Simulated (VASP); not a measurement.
SmW2: single point with PBE

Crystal: SmW2.

```xyz
3
Lattice="0.0000 3.2326 3.2326 3.2326 0.0000 3.2326 3.2326 3.2326 0.0000" Properties=species:S:1:pos:R:3 pbc="T T T"
Sm    0.0000    0.0000    0.0000
W     1.6163    1.6163    1.6163
W     4.8489    4.8489    4.8489
```

The cell was generated, and may not be a known phase.

```
Program                : VASP 6.6.1
Task                   : single point
Functional             : PBE
Potentials or basis    : VASP PAW PBE potentials, release 64 (Sm_3, W_sv), 4f in core
Cutoff                 : 500 eV
k mesh                 : 12 × 12 × 12
Occupations            : gaussian, width 0.1 eV
Spin                   : no spin polarisation
Dipole correction      : no
Further INCAR settings : ALGO = Normal; EDIFF = 1e-06; NBANDS = 26
```

- Pressure: 0.7 GPa
- Band gap on the k mesh: zero (an odd number of electrons rules out a gap without spin polarisation)

Levels at points of the mesh, in eV from the Fermi level:
```tsv
k point	band 16	band 17	band 18	band 19	band 20	band 21	band 22	band 23
(0.00, 0.00, 0.00)	-0.79	-0.79	-0.79	-0.04	-0.04	-0.04	2.78	2.78
(0.50, 0.00, 0.00)	-1.91	-1.29	-1.29	-1.06	-0.49	-0.49	0.54	0.82
(0.50, 0.50, 0.00)	-2.02	-1.07	-1.07	-0.46	0.36	0.36	1.77	3.11
```

Wall time 3.4 min on 1 thread of Intel Xeon 8259CL, on a shared host, peak memory 0.28 GiB.

Caveat: spin-orbit coupling is left out, which moves the levels of the heavy elements; the 4f electrons are frozen in the core, so they carry no moment and show no levels. Spin polarisation is off, so any magnetic state and its effect on volume and gap are missing.
